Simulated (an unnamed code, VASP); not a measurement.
# One calculation of TiO2, two programs

The input INCAR:

```
PREC = Accurate ; ENCUT = 520
EDIFF = 1E-7 ; ISMEAR = 0
SIGMA = 0.05 ; LREAL = F
LASPH = T ; NELM = 150
ALGO = Normal ; ISIF = 2
LWAVE = F ; LCHARG = F
LMAXMIX = 4 ; LDAU = T
LDAUTYPE = 2 ; LDAUL = 2 -1
LDAUU = 4 0 ; LDAUJ = 0 0
LDAUPRINT = 1 ; GGA = PE
NBANDS = 33
```

KPOINTS

```
Automatic mesh
0
Gamma
  6 6 6
```

POSCAR

```
TiO2
1.0
    2.6403699524     -2.6404433249     -0.0197025433
    2.6403699524      2.6404433249     -0.0197025433
   -2.6045504488      0.0000000000      4.8027412153
Ti O
2 4
Direct
    0.1250069486      0.8749930514      0.2500000000
    0.8749930514      0.1250069486      0.7500000000
    0.3455605588      0.0955838341      0.6911308395
    0.6544394412      0.9044161659      0.3088691605
    0.9044161659      0.6544394412      0.8088691605
    0.0955838341      0.3455605588      0.1911308395
```

Input for the unnamed code:

```yaml
crystal:
  lattice:
    - [2.6403699524, -2.6404433249, -0.0197025433]
    - [2.6403699524, 2.6404433249, -0.0197025433]
    - [-2.6045504488, 0.0, 4.8027412153]
  atoms:
    - { symbol: Ti, position: [0.1250069486, 0.8749930514, 0.25] }
    - { symbol: Ti, position: [0.8749930514, 0.1250069486, 0.75] }
    - { symbol: O, position: [0.3455605588, 0.0955838341, 0.6911308395] }
    - { symbol: O, position: [0.6544394412, 0.9044161659, 0.3088691605] }
    - { symbol: O, position: [0.9044161659, 0.6544394412, 0.8088691605] }
    - { symbol: O, position: [0.0955838341, 0.3455605588, 0.1911308395] }
basis:
  ecutwfc: 520.0
kpoints:
  mp_grid: { grid: [6, 6, 6] }
hamiltonian:
  xc: pbe
  pseudopotentials: { kind: paw, paw: { folder: soft_1 } }
  hubbard: { sites: [{ species: Ti, l: d, u_eff: 4.0 }] }
scf:
  occupations: { method: gaussian, width: 0.05 }
output:
  forces: true
  stress: true
  eigenvalues: true
```

Alike in both runs: task single point; functional PBE; k mesh 6 × 6 × 6; occupations gaussian, width 0.05 eV; no spin polarisation; Hubbard terms Ti d U = 4.0 eV.

|  | VASP | unnamed code |
| --- | --- | --- |
| version | VASP 6.6.1 | unnamed code |
| potentials or method | VASP PAW PBE potentials, release 64 (Ti_sv, O) | scalar-relativistic, plane waves, PAW |
| plane-wave cutoff (eV) | 520 | 520 |
| valence electrons in the cell | 48 | 48 |

```csv
,VASP,unnamed code,unnamed code less VASP
gap on the k mesh at the Fermi level (eV),2.28,2.20,-0.077
least direct gap on the mesh (eV),3.00,2.91,-0.088
pressure (GPa),15.2,10.3,-4.91
"traceless stress, the component that is largest in VASP (GPa)",-18.61,-16.12,+2.482
rms of the force components (eV/Å),0.655,0.695,+0.0398
```

The programs project onto different local orbitals, so the same U acts differently, and such runs can settle in different states. Atom by atom the forces differ by 0.040 eV/Å (rms over components).

Cost of the runs:

|  | unnamed code | VASP |
| --- | --- | --- |
| wall time | 8.6 s | not given |
| run on | 4 threads | 1 core |
| processor | Arm Neoverse N1 | AMD EPYC 9R45 (Zen 5) |
| launch command | `dft run input.yaml --threads 4 --pin off --max-ram 8192MiB --backend cpu --events-out ev --progress --plain --runs-dir out` | `mpirun -np 1 vasp_std > vasp.out` |

Each run was timed once on a host shared with other jobs, which can slow it. A time includes anything else that the run computed. The unnamed code was a development build.
